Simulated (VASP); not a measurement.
# BN in VASP: further runs, part 2 of 2

VASP 6.6.1. Earlier steps stand in the parts before.

### 3 Single point, LDA

INCAR reads:

```
SYSTEM = BN
  ALGO = Normal
  DIPOL = 0.5 0.5 0.500
  EDIFF = 1E-6
  ENCUT = 520
  GGA = CA
  GGA_COMPAT = .FALSE.
  IDIPOL = 3
  ISIF = 2
  ISMEAR = 0
  LASPH = .TRUE.
  LCHARG = .FALSE.
  LDIPOL = .TRUE.
  LREAL = .FALSE.
  LWAVE = .FALSE.
  NBANDS = 11
  NELM = 120
  NELMDL = -8
  PREC = Accurate
  SIGMA = 0.02
```

KPOINTS reads:

```
k-points
0
G
  12 12 1
  0 0 0
```

POSCAR reads:

```
BN
1.0
    2.4875806840      0.0000000000      0.0000000000
   -1.2437903420      2.1543080663      0.0000000000
    0.0000000000      0.0000000000     28.0000000000
B N
1 1
Direct
    0.3333333333      0.6666666667      0.5000000000
    0.6666666667      0.3333333333      0.5000000000
```

Potentials or basis: VASP PAW LDA potentials, release 64 (B, N).

Command:

```
cat potpaw_LDA.64/B/POTCAR potpaw_LDA.64/N/POTCAR > POTCAR
mpirun -np 1 vasp_std > vasp.out
```

OUTCAR:

```text
SYSTEM = BN
   EDIFF = 1E-6
   ENCUT = 520
   GGA = CA
   ISIF = 2
   ISMEAR = 0
   LASPH = .TRUE.
   LREAL = .FALSE.
   NELM = 120
   NELMDL = -8
   PREC = Accurate

 ion  position               nearest neighbor table
   1  0.333  0.667  0.500-   2 1.44   2 1.44   2 1.44
   2  0.667  0.333  0.500-   1 1.44   1 1.44   1 1.44

  LATTYP: Found a hexagonal cell.
 ALAT       =     2.4875806840
 C/A-ratio  =    11.2559163126

  Lattice vectors:

[... 452 lines left out ...]
 vacuum level on the upper side and lower side of the slab       (xc-potential included)        -0.009        -0.009

  FORCE on cell =-STRESS in cart. coord.  units (eV):
  Direction    XX          YY          ZZ          XY          YZ          ZX
  --------------------------------------------------------------------------------------
  -------------------------------------------------------------------------------------
  Total        0.0830386      0.0830386     -0.0189796      0.0000000      0.0000000      0.0000000
  in kB        0.8866410      0.8866410     -0.2026536      0.0000000      0.0000000      0.0000000
  external PRESSURE =       0.5235428 kB  Pullay stress =       0.0000000 kB

 VOLUME and BASIS-vectors are now :
 -----------------------------------------------------------------------------
  energy-cutoff  :      520.00
  volume of cell :      150.05
      direct lattice vectors                 reciprocal lattice vectors
     2.487580684  0.000000000  0.000000000     0.401997011  0.232093083  0.000000000
    -1.243790342  2.154308066  0.000000000     0.000000000  0.464186165  0.000000000
     0.000000000  0.000000000 28.000000000     0.000000000  0.000000000  0.035714286

 POSITION                                       TOTAL-FORCE (eV/Angst)
 -----------------------------------------------------------------------------------
     -0.00000      1.43621     14.00000         0.000000      0.000000      0.000000
      1.24379      0.71810     14.00000        -0.000000      0.000000      0.000000
 -----------------------------------------------------------------------------------
    total drift:                               -0.000000      0.000000      0.000000

  FREE ENERGIE OF THE ION-ELECTRON SYSTEM (eV)
  ---------------------------------------------------
  free  energy   TOTEN  =       -19.2362489573 eV

  energy  without entropy=      -19.2362489573  energy(sigma->0) =      -19.23624896

 vacuum level on the upper side and lower side of the slab         0.982         0.982
```

stdout:

```text
POSCAR found type information on POSCAR B N
 POSCAR found :  2 types and       2 ions
 scaLAPACK will be used
 LDA part: xc-table for (Slater(with rela. corr.)+CA(PZ))
 , standard interpolation
 POSCAR, INCAR and KPOINTS ok, starting setup
 FFT: planning ... GRIDC
 FFT: planning ... GRID_SOFT
 FFT: planning ... GRID
 WAVECAR not read
 entering main loop
```

Run time: 32 s. Hardware: 1 thread of AMD EPYC 9R45 (Zen 5), shared host; peak memory 0.19 GiB.

Results:

- Free energy: -19.2362 eV
- Band gap on the k mesh: 4.60 eV, direct

### 4 Single point, LDA

INCAR reads:

```
SYSTEM = BN
ALGO = Normal ; DIPOL = 0.5 0.5 0.500
EDIFF = 1E-6 ; ENCUT = 520
GGA = CA ; GGA_COMPAT = .FALSE.
IDIPOL = 3 ; ISIF = 2
ISMEAR = 0 ; LASPH = .TRUE.
LCHARG = .FALSE. ; LDIPOL = .TRUE.
LREAL = .FALSE. ; LWAVE = .FALSE.
NBANDS = 11 ; NELM = 120
NELMDL = -8 ; PREC = Accurate
SIGMA = 0.02
```

KPOINTS is that of step 3.

POSCAR reads:

```
BN
1.0
    2.4875806840      0.0000000000      0.0000000000
   -1.2437903420      2.1543080663      0.0000000000
    0.0000000000      0.0000000000     28.0000000000
B N
1 1
Direct
    0.3333333333      0.6666666667      0.4999999937
    0.6666666667      0.3333333333      0.5000000063
```

Potentials or basis: VASP PAW LDA potentials, release 64 (B, N).

Command:

```
cat potpaw_LDA.64/B/POTCAR potpaw_LDA.64/N/POTCAR > POTCAR
mpirun -np 1 vasp_std > vasp.out
```

OUTCAR:

```text
SYSTEM = BN
   EDIFF = 1E-6
   ENCUT = 520
   GGA = CA
   ISIF = 2
   ISMEAR = 0
   LASPH = .TRUE.
   LREAL = .FALSE.
   NELM = 120
   NELMDL = -8
   PREC = Accurate

 ion  position               nearest neighbor table
   1  0.333  0.667  0.500-   2 1.44   2 1.44   2 1.44
   2  0.667  0.333  0.500-   1 1.44   1 1.44   1 1.44

  LATTYP: Found a hexagonal cell.
 ALAT       =     2.4875806840
 C/A-ratio  =    11.2559163126

  Lattice vectors:

[... 450 lines left out ...]
 vacuum level on the upper side and lower side of the slab       (xc-potential included)        -0.009        -0.009

  FORCE on cell =-STRESS in cart. coord.  units (eV):
  Direction    XX          YY          ZZ          XY          YZ          ZX
  --------------------------------------------------------------------------------------
  -------------------------------------------------------------------------------------
  Total        0.0830386      0.0830386     -0.0189796      0.0000000      0.0000000      0.0000000
  in kB        0.8866410      0.8866410     -0.2026535      0.0000000      0.0000000      0.0000000
  external PRESSURE =       0.5235428 kB  Pullay stress =       0.0000000 kB

 VOLUME and BASIS-vectors are now :
 -----------------------------------------------------------------------------
  energy-cutoff  :      520.00
  volume of cell :      150.05
      direct lattice vectors                 reciprocal lattice vectors
     2.487580684  0.000000000  0.000000000     0.401997011  0.232093083  0.000000000
    -1.243790342  2.154308066  0.000000000     0.000000000  0.464186165  0.000000000
     0.000000000  0.000000000 28.000000000     0.000000000  0.000000000  0.035714286

 POSITION                                       TOTAL-FORCE (eV/Angst)
 -----------------------------------------------------------------------------------
     -0.00000      1.43621     14.00000        -0.000000      0.000000      0.000000
      1.24379      0.71810     14.00000         0.000000     -0.000000      0.000000
 -----------------------------------------------------------------------------------
    total drift:                               -0.000000      0.000000     -0.000137

  FREE ENERGIE OF THE ION-ELECTRON SYSTEM (eV)
  ---------------------------------------------------
  free  energy   TOTEN  =       -19.2362489573 eV

  energy  without entropy=      -19.2362489573  energy(sigma->0) =      -19.23624896

 vacuum level on the upper side and lower side of the slab         0.982         0.982
```

OSZICAR:

```text
N       E                     dE             d eps       ncg     rms          rms(c)
DAV:   1     0.674859355251E+02    0.67486E+02   -0.30936E+03   426   0.505E+02
DAV:   2    -0.148688237388E+02   -0.82355E+02   -0.72864E+02   613   0.117E+02
DAV:   3    -0.214160141194E+02   -0.65472E+01   -0.65408E+01   649   0.475E+01
[... 16 lines left out ...]
DAV:  20    -0.192362300439E+02   -0.49715E-04   -0.27682E-06   486   0.500E-03    0.659E-04
DAV:  21    -0.192362436987E+02   -0.13655E-04   -0.87329E-08   526   0.115E-03    0.315E-04
DAV:  22    -0.192362460807E+02   -0.23820E-05   -0.23563E-08   542   0.692E-04    0.181E-04
DAV:  23    -0.192362486943E+02   -0.26137E-05   -0.23771E-08   453   0.462E-04    0.663E-05
DAV:  24    -0.192362489573E+02   -0.26295E-06   -0.14315E-09   522   0.166E-04
   1 F= -.19236249E+02 E0= -.19236249E+02  d E =-.190582E-13
```

Run time: 31 s. Hardware: 1 thread of AMD EPYC 9R45 (Zen 5), shared host; peak memory 0.19 GiB.

Results:

```
Free energy            : -19.2362 eV
Band gap on the k mesh : 4.60 eV, direct
```
